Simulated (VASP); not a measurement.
# Sc2NF3 (P4mm) in VASP: single point with PBE

Aim: the single point of Sc2NF3 with PBE.

Program: VASP 6.6.1. These are calculated values, not measurements. Logs are shortened: lines on timing, memory, paths and dates and some standing lists are left out, and cuts for length are marked.

### Step 1. The cell of the first run

It takes space group P4mm (No. 99, tetragonal). Conventional cell: a = 3.022 Å, b = 3.022 Å, c = 7.039 Å, α = 90.00°, β = 90.00°, γ = 90.00°. Within 2.9 Å of Sc (site symmetry 4mm) lie 6 F at 2.18 to 2.79 Å and 4 N at 2.31 Å. Sc (site symmetry 4mm) has 1 N at 2.17 Å and 9 F at 2.30 to 2.51 Å within 2.9 Å. Within 2.9 Å of N (site symmetry 4mm) lie 5 Sc at 2.17 to 2.31 Å and 5 F at 2.36 to 2.51 Å. F (site symmetry 4mm) has 5 F at 2.07 to 2.50 Å and 5 Sc at 2.46 to 2.79 Å within 2.8 Å. F (site symmetry 4mm) has 1 F at 2.07 Å and 5 Sc at 2.18 to 2.30 Å and 4 N at 2.51 Å within 2.7 Å. F (site symmetry 4mm) has 1 N at 2.36 Å and 8 F at 2.50 to 3.02 Å and 5 Sc at 2.51 to 2.61 Å within 3.1 Å.

The cell was generated, and may not be a known phase.

### Step 2. Single point, PBE

INCAR reads:

```
PREC = Accurate ; ENCUT = 600
EDIFF = 1E-6 ; ISMEAR = 0
SIGMA = 0.15 ; LREAL = False
LASPH = True ; NELM = 120
ALGO = Normal ; ISIF = 2
LWAVE = False ; LCHARG = False
GGA = PE ; NBANDS = 33
GGA_COMPAT = False
```

KPOINTS reads:

```
regular mesh
0
Gamma
  4 4 2
```

POSCAR reads:

```
Sc2NF3
1.0
    3.0216222265      0.0000000000      0.0000000000
    0.0000000000      3.0216222265      0.0000000000
    0.0000000000      0.0000000000      7.0387965639
Sc N F
2 1 3
Direct
    0.0000000000      0.0000000000      1.0405018708
    0.5000000000      0.5000000000      0.4722075744
    0.5000000000      0.5000000000      0.1633837534
    0.0000000000      0.0000000000      0.6447724476
    0.0000000000      0.0000000000      0.3505004277
    0.5000000000      0.5000000000      0.8286358962
```

Potentials or basis: VASP PAW PBE potentials, release 64 (Sc_sv, N, F).

Started as:

```bash
cat potpaw_PBE.64/Sc_sv/POTCAR potpaw_PBE.64/N/POTCAR potpaw_PBE.64/F/POTCAR > POTCAR
mpirun -np 1 vasp_std > vasp.out
```

OUTCAR:

```text
PREC = Accurate
   ENCUT = 600
   EDIFF = 1E-6
   ISMEAR = 0
   LREAL = False
   LASPH = True
   NELM = 120
   ISIF = 2
   GGA = PE

 ion  position               nearest neighbor table
   1  0.000  0.000  0.041-   5 2.18   3 2.31   3 2.31   3 2.31   3 2.31   6 2.61   6 2.61   6 2.61
                             6 2.61
   2  0.500  0.500  0.472-   3 2.17   5 2.30   5 2.30   5 2.30   5 2.30   4 2.46   4 2.46   4 2.46
                             4 2.46   6 2.51
   3  0.500  0.500  0.163-   2 2.17   1 2.31   1 2.31   1 2.31   1 2.31
   4  0.000  0.000  0.645-   2 2.46   2 2.46   2 2.46   2 2.46
   5  0.000  0.000  0.351-   1 2.18   2 2.30   2 2.30   2 2.30   2 2.30
   6  0.500  0.500  0.829-   2 2.51   1 2.61   1 2.61   1 2.61   1 2.61

  LATTYP: Found a simple tetragonal cell.
 ALAT       =     3.0216222265
 C/A-ratio  =     2.3294760351

  Lattice vectors:

 A1 = (   3.0216222265,   0.0000000000,   0.0000000000)
 A2 = (   0.0000000000,   3.0216222265,   0.0000000000)
 A3 = (   0.0000000000,   0.0000000000,   7.0387965639)

Analysis of symmetry for initial positions (statically):
=====================================================================
 Subroutine PRICEL returns:
 Original cell was already a primitive cell.

 Routine SETGRP: Setting up the symmetry group for a
 simple tetragonal supercell.

 Subroutine GETGRP returns: Found  8 space group operations
 (whereof  8 operations were pure point group operations)
 out of a pool of 16 trial point group operations.

The static configuration has the point symmetry C_4v.

Analysis of symmetry for dynamics (positions and initial velocities):
=====================================================================
 Subroutine PRICEL returns:
 Original cell was already a primitive cell.

 Routine SETGRP: Setting up the symmetry group for a
 simple tetragonal supercell.

 Subroutine GETGRP returns: Found  8 space group operations
 (whereof  8 operations were pure point group operations)
 out of a pool of 16 trial point group operations.

The dynamic configuration has the point symmetry C_4v.

 Subroutine INISYM returns: Found  8 space group operations
 (whereof  8 operations are pure point group operations),
 and found     1 'primitive' translations

----------------------------------------------------------------------------------------

                                     Primitive cell

  volume of cell :      64.2656

  direct lattice vectors                    reciprocal lattice vectors
     3.021622226  0.000000000  0.000000000     0.330948055  0.000000000  0.000000000
     0.000000000  3.021622226  0.000000000     0.000000000  0.330948055  0.000000000
     0.000000000  0.000000000  7.038796564     0.000000000  0.000000000  0.142069740

  length of vectors
     3.021622226  3.021622226  7.038796564     0.330948055  0.330948055  0.142069740

  position of ions in fractional coordinates (direct lattice)
     0.000000000  0.000000000  0.040501871
     0.500000000  0.500000000  0.472207574
     0.500000000  0.500000000  0.163383753
     0.000000000  0.000000000  0.644772448
     0.000000000  0.000000000  0.350500428
     0.500000000  0.500000000  0.828635896

  ion indices of the primitive-cell ions
   primitive index   ion index
                 1           1
                 2           2
                 3           3
                 4           4
                 5           5
                 6           6

----------------------------------------------------------------------------------------

 KPOINTS: regular mesh

Automatic generation of k-mesh.
 Grid dimensions read from file:
 generate k-points for:    4    4    2

 Generating k-lattice:

  Cartesian coordinates                     Fractional coordinates (reciprocal lattice)
     0.082737014  0.000000000  0.000000000     0.250000000  0.000000000  0.000000000
     0.000000000  0.082737014  0.000000000     0.000000000  0.250000000  0.000000000
     0.000000000  0.000000000  0.071034870     0.000000000  0.000000000  0.500000000

  Length of vectors
     0.082737014  0.082737014  0.071034870

  Shift w.r.t. Gamma in fractional coordinates (k-lattice)
     0.000000000  0.000000000  0.000000000

 Subroutine IBZKPT returns following result:
 ===========================================

 Found     12 irreducible k-points:

 Following reciprocal coordinates:
            Coordinates               Weight
  0.000000  0.000000  0.000000      1.000000
  0.250000  0.000000  0.000000      4.000000
  0.500000  0.000000  0.000000      2.000000
  0.250000  0.250000  0.000000      4.000000
  0.500000  0.250000  0.000000      4.000000
  0.500000  0.500000  0.000000      1.000000
  0.000000  0.000000  0.500000      1.000000
  0.250000  0.000000  0.500000      4.000000
  0.500000  0.000000  0.500000      2.000000
  0.250000  0.250000  0.500000      4.000000
  0.500000  0.250000  0.500000      4.000000
  0.500000  0.500000  0.500000      1.000000
   k-points           NKPTS =     12   k-points in BZ     NKDIM =     12   number of bands    NBANDS=     33
   number of dos      NEDOS =    301   number of ions     NIONS =      6
   total plane-waves  NPLWV =  32256
   dimension x,y,z NGX =    24 NGY =   24 NGZ =   56
   dimension x,y,z NGXF=    48 NGYF=   48 NGZF=  112
   ions per type =               2   1   3
   NGX,Y,Z   is equivalent  to a cutoff of  13.20, 13.20, 13.23 a.u.
   NGXF,Y,Z  is equivalent  to a cutoff of  26.41, 26.41, 26.45 a.u.
 SYSTEM =  unknown system
   PREC   = accura    normal or accurate (medium, high low for compatibility)
   ISTART =      0    job   : 0-new  1-cont  2-samecut
   ICHARG =      2    charge: 1-file 2-atom 10-const
   ISPIN  =      1    spin polarized calculation?
   LNONCOLLINEAR =      F non collinear calculations
   LSORBIT =      F    spin-orbit coupling
   LASPH  =      T    aspherical Exc in radial PAW
   ENCUT  =  600.0 eV  44.10 Ry    6.64 a.u.   6.03  6.03 14.06*2*pi/ulx,y,z
   NELM   =    120;   NELMIN=  2; NELMDL= -5     # of ELM steps
   EDIFF  = 0.1E-05   stopping-criterion for ELM
   LREAL  =      F    real-space projection
   EDIFFG = 0.1E-04   stopping-criterion for IOM
   NSW    =      0    number of steps for IOM
   IBRION =     -1    ionic relax: 0-MD 1-quasi-New 2-CG
   NFREE  =      0    steps in history (QN), initial steepest desc. (CG)
   ISIF   =      2    stress and relaxation
   ISYM   =      2    0-nonsym 1-usesym 2-fastsym
   POTIM  = 0.5000    time-step for ionic-motion
   TEBEG  =    0.0;   TEEND  =   0.0 temperature during run
   PSTRESS=    0.0 pullay stress
   NELECT =      48.0000    total number of electrons
   NUPDOWN=      -1.0000    fix difference up-down
   EMIN   =  10.00;   EMAX   =-10.00  energy-range for DOS
   EFERMI =   0.00;   METHOD = LEGACY
   ISMEAR =     0;   SIGMA  =   0.15  broadening in eV -4-tet -1-fermi 0-gaus
   EFERMI_NEDOS =   21; number of points for ismear=-14 and -15
   IALGO  =     38    algorithm
   IMIX   =      4    mixing-type and parameters
     AMIX     =   0.40;   BMIX     =  1.00
     AMIX_MAG =   1.60;   BMIX_MAG =  1.00
  volume/ion in A,a.u.               =      10.71        72.28
  Fermi-wavevector in a.u.,A,eV,Ry     =   1.485351  2.806906 30.018079  2.206267
  Thomas-Fermi vector in A             =   2.598773
   LORBIT       =      0    0 simple, 1 ext, 2 COOP (PROOUT), +10 PAW based schemes
   GGA     = PE    functional components
   LHFCALC =     F    Hartree Fock is set to
   AEXX    =    0.0000 exact exchange contribution
   IVDW    =     0    specifies the selected vdW correction
   LEPSILON=     F    determine dielectric tensor
   LRPA    =     F    only Hartree local field effects (RPA)
 non-spin polarized calculation
 Gauss-broadening in eV      SIGMA  =   0.15
  energy-cutoff  :      600.00
  volume of cell :       64.27
 maximum number of plane-waves:      2160
   NGX = 13   NGY = 13   NGZ = 29

 number of electron      48.0000035 magnetization

 Free energy of the ion-electron system (eV)
  ---------------------------------------------------
  ext. energy  EPLUGINS =         0.00000000
  ---------------------------------------------------
  free energy    TOTEN  =       -40.66791094 eV

  energy without entropy =      -40.64994492  energy(sigma->0) =      -40.65892793

 E-fermi :   4.8098     XC(G=0): -11.3914

 val. band max:        4.3821443250   @ k =   0.5000   0.0000   0.0000
 cond. band min:       4.8540880784   @ k =   0.0000   0.0000   0.5000
 fundamental gap:      0.4719437534
 Fermi energy:         4.8097585216

 k-point     1 :       0.0000    0.0000    0.0000
  band No.  band energies     occupation
      1     -45.7584      2.00000
      2     -44.2862      2.00000
      3     -24.2980      2.00000
      4     -24.2980      2.00000
      5     -24.2064      2.00000
      6     -23.1066      2.00000
[... 25 lines left out ...]
     32       9.1251      0.00000
     33       9.4192      0.00000

 k-point     2 :       0.2500    0.0000    0.0000
  band No.  band energies     occupation
      1     -45.7309      2.00000
      2     -44.2607      2.00000
      3     -24.6848      2.00000
      4     -24.2714      2.00000
      5     -24.1124      2.00000
      6     -23.0651      2.00000
[... 25 lines left out ...]
     32       8.7837      0.00000
     33       9.3426      0.00000
[... 322 lines left out ...]
     32       9.3052      0.00000
     33       9.8031      0.00000

 k-point    12 :       0.5000    0.5000    0.5000
  band No.  band energies     occupation
      1     -45.6532      2.00000
      2     -44.1869      2.00000
      3     -24.6757      2.00000
      4     -24.6757      2.00000
      5     -23.9703      2.00000
      6     -23.0003      2.00000
[... 25 lines left out ...]
     32       9.2003      0.00000
     33      10.1050      0.00000

------------------------ aborting loop because EDIFF is reached ----------------------------------------

  FORCE on cell =-STRESS in cart. coord.  units (eV):
  Direction    XX          YY          ZZ          XY          YZ          ZX
  --------------------------------------------------------------------------------------
  -------------------------------------------------------------------------------------
  Total       -0.1424673     -0.1424673     -0.1583514      0.0000000     -0.0000000      0.0000000
  in kB       -3.5517880     -3.5517880     -3.9477885      0.0000000     -0.0000000      0.0000000
  external PRESSURE =      -3.6837881 kB  Pullay stress =       0.0000000 kB

 VOLUME and BASIS-vectors are now :
 -----------------------------------------------------------------------------
  energy-cutoff  :      600.00
  volume of cell :       64.27
      direct lattice vectors                 reciprocal lattice vectors
     3.021622226  0.000000000  0.000000000     0.330948055  0.000000000  0.000000000
     0.000000000  3.021622226  0.000000000     0.000000000  0.330948055  0.000000000
     0.000000000  0.000000000  7.038796564     0.000000000  0.000000000  0.142069740

 POSITION                                       TOTAL-FORCE (eV/Angst)
 -----------------------------------------------------------------------------------
      0.00000      0.00000      0.28508         0.000000      0.000000     -0.043249
      1.51081      1.51081      3.32377         0.000000     -0.000000      0.055988
      1.51081      1.51081      1.15003         0.000000      0.000000     -0.014775
      0.00000      0.00000      4.53842         0.000000      0.000000      0.015849
      0.00000      0.00000      2.46710         0.000000      0.000000     -0.011930
      1.51081      1.51081      5.83260         0.000000      0.000000     -0.001883
 -----------------------------------------------------------------------------------
    total drift:                                0.000000     -0.000000     -0.000730

  FREE ENERGIE OF THE ION-ELECTRON SYSTEM (eV)
  ---------------------------------------------------
  free  energy   TOTEN  =       -40.6679109448 eV

  energy  without entropy=      -40.6499449183  energy(sigma->0) =      -40.65892793
```

Run time: 41 s. Hardware: 1 thread of Intel Xeon 8481C, shared host; peak memory 0.19 GiB.

What came out:

```yaml
Free_energy: -40.6679 eV
Pressure: -0.4 GPa
Largest_force: 0.056 eV/Å
Band_gap_on_the_k_mesh: zero (bands 24 and 25 overlap by 0.01 eV)
```

Forces on the atoms (eV/Å):
```
Sc   0.000  0.000 -0.043
Sc   0.000  0.000  0.056
N    0.000  0.000 -0.015
F    0.000  0.000  0.016
F    0.000  0.000 -0.012
F    0.000  0.000 -0.002
```

Caveat: the k points lie up to 0.52 Å⁻¹ apart; semilocal functionals underestimate gaps, and a narrow one can read as zero.

The gap in the log of VASP goes by the Fermi energy; the results here count the filled bands.